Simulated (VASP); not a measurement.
# La3LuO2 (P4/mmm) in VASP: relaxation of cell and atoms with PBE

Aim: the relaxation of cell and atoms of La3LuO2 with PBE.

Program: VASP 6.6.1. These are calculated values, not measurements. Logs are shortened: lines on timing, memory, paths and dates and some standing lists are left out, and cuts for length are marked.

### 1 The cell of the first run

It takes space group P4/mmm (No. 123, tetragonal). Conventional cell: a = 5.123 Å, b = 5.123 Å, c = 5.582 Å, α = 90.00°, β = 90.00°, γ = 90.00°. La (site symmetry 4/mmm) has 8 O at 3.75 Å and 8 La at 3.79 Å and 8 Lu at 4.57 Å within 4.9 Å. La (site symmetry mmm) has 2 Lu at 2.56 Å and 4 O at 3.15 Å within 3.4 Å. Lu (site symmetry 4/mmm) has 2 O at 1.83 Å within 2.4 Å. O (site symmetry 4mm) has 1 Lu at 1.83 Å and 1 O at 1.93 Å within 2.4 Å.

The cell was generated, and may not be a known phase.

### 2 Relaxation of cell and atoms, PBE

File INCAR:

```
ALGO = Normal
EDIFF = 1E-7
EDIFFG = -0.04
ENCUT = 800
GGA = PE
GGA_COMPAT = F
IBRION = 2
ISIF = 3
ISMEAR = 0
KPAR = 8
LASPH = T
LCHARG = F
LMAXMIX = 6
LREAL = F
LWAVE = F
NELM = 200
NELMIN = 4
NSW = 90
PREC = Accurate
SIGMA = 0.1
```

File KPOINTS:

```
k-points
0
Gamma
  4 4 4
```

File POSCAR:

```
La3LuO2
1.0
    5.1232120800      0.0000000000      0.0000000000
    0.0000000000      5.1232120800      0.0000000000
    0.0000000000      0.0000000000      5.5815791900
La Lu O
3 1 2
Direct
    0.5000000000      0.5000000000      0.5000000000
    0.0000000000      0.5000000000      0.0000000000
    0.5000000000      0.0000000000      0.0000000000
    0.0000000000      0.0000000000      0.0000000000
    0.0000000000      0.0000000000      0.3274903600
    0.0000000000      0.0000000000      0.6725096400
```

Potentials or basis: VASP PAW PBE potentials, release 64 (La, Lu, O).

Run with:

```
$ cat potpaw_PBE.64/La/POTCAR potpaw_PBE.64/Lu/POTCAR potpaw_PBE.64/O/POTCAR > POTCAR
$ mpirun -np 8 vasp_std > vasp.out
```

OUTCAR:

```text
EDIFF = 1E-7
   EDIFFG = -0.04
   ENCUT = 800
   GGA = PE
   IBRION = 2
   ISIF = 3
   ISMEAR = 0
   LASPH = T
   LREAL = F
   NELM = 200
   NELMIN = 4
   NSW = 90
   PREC = Accurate

 ion  position               nearest neighbor table
   1  0.500  0.500  0.500-
   2  0.000  0.500  0.000-   4 2.56   4 2.56   3 3.62   3 3.62   3 3.62   3 3.62
   3  0.500  0.000  0.000-   4 2.56   4 2.56   2 3.62   2 3.62   2 3.62   2 3.62
   4  0.000  0.000  0.000-   5 1.83   6 1.83   2 2.56   3 2.56   2 2.56   3 2.56
   5  0.000  0.000  0.327-   4 1.83   6 1.93
   6  0.000  0.000  0.673-   4 1.83   5 1.93

  LATTYP: Found a simple tetragonal cell.
 ALAT       =     5.1232120800
 C/A-ratio  =     1.0894686971

  Lattice vectors:

 A1 = (   5.1232120800,   0.0000000000,   0.0000000000)
 A2 = (   0.0000000000,   5.1232120800,   0.0000000000)
 A3 = (   0.0000000000,   0.0000000000,   5.5815791900)

Analysis of symmetry for initial positions (statically):
=====================================================================
 Subroutine PRICEL returns:
 Original cell was already a primitive cell.

 Routine SETGRP: Setting up the symmetry group for a
 simple tetragonal supercell.

 Subroutine GETGRP returns: Found 16 space group operations
 (whereof 16 operations were pure point group operations)
 out of a pool of 16 trial point group operations.

The static configuration has the point symmetry D_4h.

Analysis of symmetry for dynamics (positions and initial velocities):
=====================================================================
 Subroutine PRICEL returns:
 Original cell was already a primitive cell.

 Routine SETGRP: Setting up the symmetry group for a
 simple tetragonal supercell.

 Subroutine GETGRP returns: Found 16 space group operations
 (whereof 16 operations were pure point group operations)
 out of a pool of 16 trial point group operations.

The dynamic configuration has the point symmetry D_4h.

 Subroutine INISYM returns: Found 16 space group operations
 (whereof 16 operations are pure point group operations),
 and found     1 'primitive' translations

----------------------------------------------------------------------------------------

                                     Primitive cell

  volume of cell :     146.5014

  direct lattice vectors                    reciprocal lattice vectors
     5.123212080  0.000000000  0.000000000     0.195190046  0.000000000  0.000000000
     0.000000000  5.123212080  0.000000000     0.000000000  0.195190046  0.000000000
     0.000000000  0.000000000  5.581579190     0.000000000  0.000000000  0.179160765

  length of vectors
     5.123212080  5.123212080  5.581579190     0.195190046  0.195190046  0.179160765

  position of ions in fractional coordinates (direct lattice)
     0.500000000  0.500000000  0.500000000
     0.000000000  0.500000000  0.000000000
     0.500000000  0.000000000  0.000000000
     0.000000000  0.000000000  0.000000000
     0.000000000  0.000000000  0.327490360
     0.000000000  0.000000000  0.672509640

  ion indices of the primitive-cell ions
   primitive index   ion index
                 1           1
                 2           2
                 3           3
                 4           4
                 5           5
                 6           6

----------------------------------------------------------------------------------------

 KPOINTS: k-points

Automatic generation of k-mesh.
 Grid dimensions read from file:
 generate k-points for:    4    4    4

 Generating k-lattice:

  Cartesian coordinates                     Fractional coordinates (reciprocal lattice)
     0.048797511  0.000000000  0.000000000     0.250000000  0.000000000  0.000000000
     0.000000000  0.048797511  0.000000000     0.000000000  0.250000000  0.000000000
     0.000000000  0.000000000  0.044790191     0.000000000  0.000000000  0.250000000

  Length of vectors
     0.048797511  0.048797511  0.044790191

  Shift w.r.t. Gamma in fractional coordinates (k-lattice)
     0.000000000  0.000000000  0.000000000

 Subroutine IBZKPT returns following result:
 ===========================================

 Found     18 irreducible k-points:

 Following reciprocal coordinates:
            Coordinates               Weight
  0.000000  0.000000  0.000000      1.000000
  0.250000  0.000000  0.000000      4.000000
  0.500000  0.000000  0.000000      2.000000
  0.250000  0.250000  0.000000      4.000000
  0.500000  0.250000  0.000000      4.000000
  0.500000  0.500000  0.000000      1.000000
[... 10 lines left out ...]
  0.500000  0.250000  0.500000      4.000000
  0.500000  0.500000  0.500000      1.000000
   k-points           NKPTS =     18   k-points in BZ     NKDIM =     18   number of bands    NBANDS=     42
   number of dos      NEDOS =    301   number of ions     NIONS =      6
   total plane-waves  NPLWV = 124416
   dimension x,y,z NGX =    48 NGY =   48 NGZ =   54
   dimension x,y,z NGXF=    96 NGYF=   96 NGZF=  108
   ions per type =               3   1   2
   NGX,Y,Z   is equivalent  to a cutoff of  15.58, 15.58, 16.08 a.u.
   NGXF,Y,Z  is equivalent  to a cutoff of  31.15, 31.15, 32.17 a.u.
 SYSTEM =  unknown system
   PREC   = accura    normal or accurate (medium, high low for compatibility)
   ISTART =      0    job   : 0-new  1-cont  2-samecut
   ICHARG =      2    charge: 1-file 2-atom 10-const
   ISPIN  =      1    spin polarized calculation?
   LNONCOLLINEAR =      F non collinear calculations
   LSORBIT =      F    spin-orbit coupling
   LASPH  =      T    aspherical Exc in radial PAW
   ENCUT  =  800.0 eV  58.80 Ry    7.67 a.u.  11.82 11.82 12.87*2*pi/ulx,y,z
   NELM   =    200;   NELMIN=  4; NELMDL= -5     # of ELM steps
   EDIFF  = 0.1E-06   stopping-criterion for ELM
   LREAL  =      F    real-space projection
   EDIFFG = -.4E-01   stopping-criterion for IOM
   NSW    =     90    number of steps for IOM
   IBRION =      2    ionic relax: 0-MD 1-quasi-New 2-CG
   NFREE  =      1    steps in history (QN), initial steepest desc. (CG)
   ISIF   =      3    stress and relaxation
   ISYM   =      2    0-nonsym 1-usesym 2-fastsym
   POTIM  = 0.5000    time-step for ionic-motion
   TEBEG  =    0.0;   TEEND  =   0.0 temperature during run
   PSTRESS=    0.0 pullay stress
   NELECT =      70.0000    total number of electrons
   NUPDOWN=      -1.0000    fix difference up-down
   EMIN   =  10.00;   EMAX   =-10.00  energy-range for DOS
   EFERMI =   0.00;   METHOD = LEGACY
   ISMEAR =     0;   SIGMA  =   0.10  broadening in eV -4-tet -1-fermi 0-gaus
   EFERMI_NEDOS =   21; number of points for ismear=-14 and -15
   IALGO  =     38    algorithm
   IMIX   =      4    mixing-type and parameters
     AMIX     =   0.40;   BMIX     =  1.00
     AMIX_MAG =   1.60;   BMIX_MAG =  1.00
  volume/ion in A,a.u.               =      24.42       164.77
  Fermi-wavevector in a.u.,A,eV,Ry     =   1.279853  2.418572 22.286683  1.638025
  Thomas-Fermi vector in A             =   2.412315
   LORBIT       =      0    0 simple, 1 ext, 2 COOP (PROOUT), +10 PAW based schemes
   GGA     = PE    functional components
   LHFCALC =     F    Hartree Fock is set to
   AEXX    =    0.0000 exact exchange contribution
   IVDW    =     0    specifies the selected vdW correction
   LEPSILON=     F    determine dielectric tensor
   LRPA    =     F    only Hartree local field effects (RPA)
 conjugate gradient relaxation of ions
 non-spin polarized calculation
 Gauss-broadening in eV      SIGMA  =   0.10
  energy-cutoff  :      800.00
  volume of cell :      146.50
 maximum number of plane-waves:      7581
 NGX is ok and might be reduce to    48

--------------------------------------- Ionic step        1  -------------------------------------------

 number of electron      69.9999996 magnetization

 Free energy of the ion-electron system (eV)
  ---------------------------------------------------
  ext. energy  EPLUGINS =         0.00000000
  ---------------------------------------------------
  free energy    TOTEN  =       -24.64985515 eV

  energy without entropy =      -24.59896799  energy(sigma->0) =      -24.62441157

------------------------ aborting loop because EDIFF is reached ----------------------------------------

  FORCE on cell =-STRESS in cart. coord.  units (eV):
  Direction    XX          YY          ZZ          XY          YZ          ZX
  --------------------------------------------------------------------------------------
  -------------------------------------------------------------------------------------
  Total       14.5211109     14.5211109     22.5648669      0.0000000     -0.0000000      0.0000000
  in kB      158.8066434    158.8066434    246.7752497      0.0000000     -0.0000000      0.0000000
  external PRESSURE =     188.1295122 kB  Pullay stress =       0.0000000 kB
[... 65 lines left out ...]
  energy  without entropy=      -25.9671142783  energy(sigma->0) =      -25.99997003

--------------------------------------- Ionic step        3  -------------------------------------------

 number of electron      69.9999991 magnetization

 E-fermi :   4.9895     XC(G=0):  -8.9381

 val. band max:        4.9845778186   @ k =   0.5000   0.5000   0.0000
 cond. band min:       5.0029290037   @ k =   0.2500   0.2500   0.2500
 fundamental gap:      0.0183511850
 Fermi energy:         4.9894765111

 k-point     1 :       0.0000    0.0000    0.0000
  band No.  band energies     occupation
      1     -50.5196      2.00000
      2     -29.1788      2.00000
      3     -28.0579      2.00000
      4     -27.9820      2.00000
      5     -21.7927      2.00000
      6     -21.7927      2.00000
[... 832 lines left out ...]
  FREE ENERGIE OF THE ION-ELECTRON SYSTEM (eV)
  ---------------------------------------------------
  free  energy   TOTEN  =       -26.6113596148 eV

  energy  without entropy=      -26.5464382528  energy(sigma->0) =      -26.57889893

[... ionic steps 4 to 12 ...]

--------------------------------------- Ionic step       13  -------------------------------------------

 number of electron      70.0000005 magnetization

------------------------ aborting loop because EDIFF is reached ----------------------------------------

  FORCE on cell =-STRESS in cart. coord.  units (eV):
  Direction    XX          YY          ZZ          XY          YZ          ZX
  --------------------------------------------------------------------------------------
  -------------------------------------------------------------------------------------
  Total       -0.1160841     -0.1160841      0.3385847      0.0000000      0.0000000      0.0000000
  in kB       -0.8549546     -0.8549546      2.4936631      0.0000000      0.0000000      0.0000000
  external PRESSURE =       0.2612513 kB  Pullay stress =       0.0000000 kB
[... 65 lines left out ...]
  energy  without entropy=      -27.5334437840  energy(sigma->0) =      -27.56786126

--------------------------------------- Ionic step       15  -------------------------------------------

 number of electron      70.0000010 magnetization

 Free energy of the ion-electron system (eV)
  ---------------------------------------------------
  ext. energy  EPLUGINS =         0.00000000
  ---------------------------------------------------
  free energy    TOTEN  =       -27.60296148 eV

  energy without entropy =      -27.53418391  energy(sigma->0) =      -27.56857270

 E-fermi :   3.6728     XC(G=0):  -8.2195

 val. band max:        3.6624685222   @ k =   0.0000   0.0000   0.0000
 cond. band min:       3.6798127700   @ k =   0.2500   0.2500   0.0000
 fundamental gap:      0.0173442477
 Fermi energy:         3.6727856273

 k-point     1 :       0.0000    0.0000    0.0000
  band No.  band energies     occupation
      1     -51.2465      2.00000
      2     -30.7748      2.00000
      3     -29.6994      2.00000
      4     -29.6630      2.00000
      5     -22.3759      2.00000
      6     -22.3759      2.00000
[... 832 lines left out ...]
  FREE ENERGIE OF THE ION-ELECTRON SYSTEM (eV)
  ---------------------------------------------------
  free  energy   TOTEN  =       -27.6029614830 eV

  energy  without entropy=      -27.5341839138  energy(sigma->0) =      -27.56857270

 reached required accuracy - stopping structural energy minimisation
```

Run time: 31 min. Hardware: 8 MPI ranks of Intel Xeon Platinum 8488C (Sapphire Rapids), shared host; peak memory 0.59 GiB.

Results:

```
Free energy                           : -27.6030 eV
Relaxed volume                        : 36.37 Å³/atom
Relaxed cell                          : a = 5.816 Å, b = 5.816 Å, c = 6.453 Å, α = 90.00°, β = 90.00°, γ = 90.00°
Space group after relaxing (to 0.1 Å) : P4/mmm (No. 123)
Energy gained by relaxing             : 492.2 meV/atom
Ionic steps                           : 15
Pressure after relaxing               : -0.1 GPa
Largest force after relaxing          : 0.035 eV/Å
Band gap on the k mesh                : zero (bands 35 and 36 overlap by 0.53 eV)
```

Forces in eV/Å, atoms in the order of the input:
```
La   0.000  0.000  0.000
La   0.000  0.000  0.000
La   0.000  0.000  0.000
Lu   0.000  0.000  0.000
O    0.000  0.000 -0.035
O    0.000  0.000  0.035
```

Stress tensor (GPa, compression positive):
```
-0.13  0.00  0.00
 0.00 -0.13  0.00
 0.00  0.00 -0.03
```

The path:
```tsv
step	energy change (eV)	largest force (eV/Å)	pressure (GPa)	volume (Å³)
1	0.0000	2.8060	18.81	146.50
2	-1.3830	3.8690	-2.26	215.86
3	-1.9615	3.2720	3.00	183.80
4	-2.8903	1.0216	-0.28	212.97
5	-2.9157	0.5291	-0.56	219.02
6	-2.9258	0.2247	0.46	214.07
7	-2.9290	0.0326	0.11	215.67
8	-2.9380	0.0726	0.15	215.01
9	-2.9451	0.1239	0.20	213.98
10	-2.9461	0.1464	0.25	213.46
11	-2.9508	0.0436	0.14	215.38
12	-2.9525	0.0528	0.04	217.28
13	-2.9525	0.0656	0.03	217.54
14	-2.9524	0.1448	-0.24	219.02
15	-2.9531	0.0351	-0.10	218.24
```

Final structure:
```
La Lu O
1.0
     5.81562    0.00000    0.00000
     0.00000    5.81562    0.00000
     0.00000    0.00000    6.45266
La Lu O
3 1 2
Cartesian
  2.9078 2.9078 3.2263
  0.0000 2.9078 0.0000
  2.9078 0.0000 0.0000
  0.0000 0.0000 0.0000
  0.0000 0.0000 1.9983
  0.0000 0.0000 4.4544
```

Caveat: the volume moved by over 15 % at a fixed basis, so the end points are rough; spin-orbit coupling is left out, which moves the levels of the heavy elements.
